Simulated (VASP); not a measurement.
# ZnS (F-43m) in VASP: notebook, part 2 of 2

VASP 6.6.1. The steps go on from the part before.

### 3 Single point, PBE (20.56 Å³/atom)

This run uses another cell than the first one, of 20.56 Å³/atom.

INCAR

```
SYSTEM = ZnS
PREC = Accurate ; ENCUT = 500
EDIFF = 1E-6 ; ISMEAR = 0
SIGMA = 0.01 ; LREAL = .False.
LASPH = .True. ; NELM = 120
ALGO = Normal ; ISIF = 2
LWAVE = .False. ; LCHARG = .False.
GGA = PE ; NBANDS = 16
GGA_COMPAT = .False.
```

KPOINTS

```
Automatic mesh
0
Gamma
  10 10 10
  0 0 0
```

POSCAR

```
ZnS
1.0
    0.0000000000      2.7396902034      2.7396902034
    2.7396902034      0.0000000000      2.7396902034
    2.7396902034      2.7396902034      0.0000000000
Zn S
1 1
Direct
    0.2500000000      0.2500000000      0.2500000000
    0.0000000000      0.0000000000      0.0000000000
```

Potentials or basis: VASP PAW PBE potentials, release 64 (Zn, S).

Command:

```console
> cat potpaw_PBE.64/Zn/POTCAR potpaw_PBE.64/S/POTCAR > POTCAR
> mpirun -np 1 vasp_std > vasp.out
```

OUTCAR:

```text
SYSTEM = ZnS
   PREC = Accurate
   ENCUT = 500
   EDIFF = 1E-6
   ISMEAR = 0
   LREAL = .False.
   LASPH = .True.
   NELM = 120
   ISIF = 2
   GGA = PE

 ion  position               nearest neighbor table
   1  0.250  0.250  0.250-   2 2.37   2 2.37   2 2.37   2 2.37
   2  0.000  0.000  0.000-   1 2.37   1 2.37   1 2.37   1 2.37

  LATTYP: Found a face centered cubic cell.
 ALAT       =     5.4793804068

  Lattice vectors:

 A1 = (   0.0000000000,   2.7396902034,   2.7396902034)
 A2 = (   2.7396902034,   0.0000000000,   2.7396902034)
 A3 = (   2.7396902034,   2.7396902034,   0.0000000000)

Analysis of symmetry for initial positions (statically):
=====================================================================
 Subroutine PRICEL returns:
 Original cell was already a primitive cell.

 Routine SETGRP: Setting up the symmetry group for a
 face centered cubic supercell.

 Subroutine GETGRP returns: Found 24 space group operations
 (whereof 24 operations were pure point group operations)
 out of a pool of 48 trial point group operations.

The static configuration has the point symmetry T_d .

Analysis of symmetry for dynamics (positions and initial velocities):
[... 162 lines left out ...]
 cond. band min:       3.6628711983   @ k =   0.0000   0.0000   0.0000
 fundamental gap:      1.9342178296
 Fermi energy:         1.7769809693

 k-point     1 :       0.0000    0.0000    0.0000
  band No.  band energies     occupation
      1     -11.1310      2.00000
      2      -4.4545      2.00000
      3      -4.4545      2.00000
      4      -4.4545      2.00000
      5      -4.0043      2.00000
      6      -4.0043      2.00000
[... 433 lines left out ...]
      3      -4.2309      2.00000
      4      -4.2209      2.00000
      5      -3.9763      2.00000
      6      -3.9534      2.00000
[... 8 lines left out ...]
     15      15.0191      0.00000
     16      17.2944      0.00000

 [... further k-points ...]

------------------------ aborting loop because EDIFF is reached ----------------------------------------

  FORCE on cell =-STRESS in cart. coord.  units (eV):
  Direction    XX          YY          ZZ          XY          YZ          ZX
  --------------------------------------------------------------------------------------
  -------------------------------------------------------------------------------------
  Total       -0.3026593     -0.3026593     -0.3026593      0.0000000      0.0000000     -0.0000000
  in kB      -11.7904468    -11.7904468    -11.7904468      0.0000000      0.0000000     -0.0000000
  external PRESSURE =     -11.7904468 kB  Pullay stress =       0.0000000 kB

 VOLUME and BASIS-vectors are now :
 -----------------------------------------------------------------------------
  energy-cutoff  :      500.00
  volume of cell :       41.13
      direct lattice vectors                 reciprocal lattice vectors
     0.000000000  2.739690203  2.739690203    -0.182502386  0.182502386  0.182502386
     2.739690203  0.000000000  2.739690203     0.182502386 -0.182502386  0.182502386
     2.739690203  2.739690203  0.000000000     0.182502386  0.182502386 -0.182502386

 POSITION                                       TOTAL-FORCE (eV/Angst)
 -----------------------------------------------------------------------------------
      1.36985      1.36985      1.36985        -0.000000     -0.000000     -0.000000
      0.00000      0.00000      0.00000         0.000000      0.000000      0.000000
 -----------------------------------------------------------------------------------
    total drift:                               -0.000000     -0.000000     -0.000000

  FREE ENERGIE OF THE ION-ELECTRON SYSTEM (eV)
  ---------------------------------------------------
  free  energy   TOTEN  =        -6.8498963212 eV

  energy  without entropy=       -6.8498963212  energy(sigma->0) =       -6.84989632
```

stdout:

```text
POSCAR found type information on POSCAR ZnS
 POSCAR found :  2 types and       2 ions
 scaLAPACK will be used
 LDA part: xc-table for (Slater+PW92), standard interpolation
 POSCAR, INCAR and KPOINTS ok, starting setup
 FFT: planning ... GRIDC
 FFT: planning ... GRID_SOFT
 FFT: planning ... GRID
 WAVECAR not read
 entering main loop
```

Run time: 13 s. Hardware: 1 thread of Intel Xeon 8481C, shared host; peak memory 0.17 GiB.

Results:

```yaml
Free_energy: -6.8499 eV
Pressure: -1.2 GPa
Band_gap_on_the_k_mesh: 1.93 eV
```

Levels at points of the mesh, in eV from the valence-band top:
```
           k point  band 6  band 7  band 8  band 9  band 10  band 11  band 12  band 13
(0.00, 0.00, 0.00)   -5.73    0.00    0.00    0.00     1.93     6.42     6.42     6.42
(0.50, 0.00, 0.00)   -5.54   -5.02   -0.81   -0.81     3.23     6.95     6.95     8.72
(0.50, 0.50, 0.00)   -5.53   -4.40   -2.07   -2.07     3.50     4.07    10.69    11.69
```
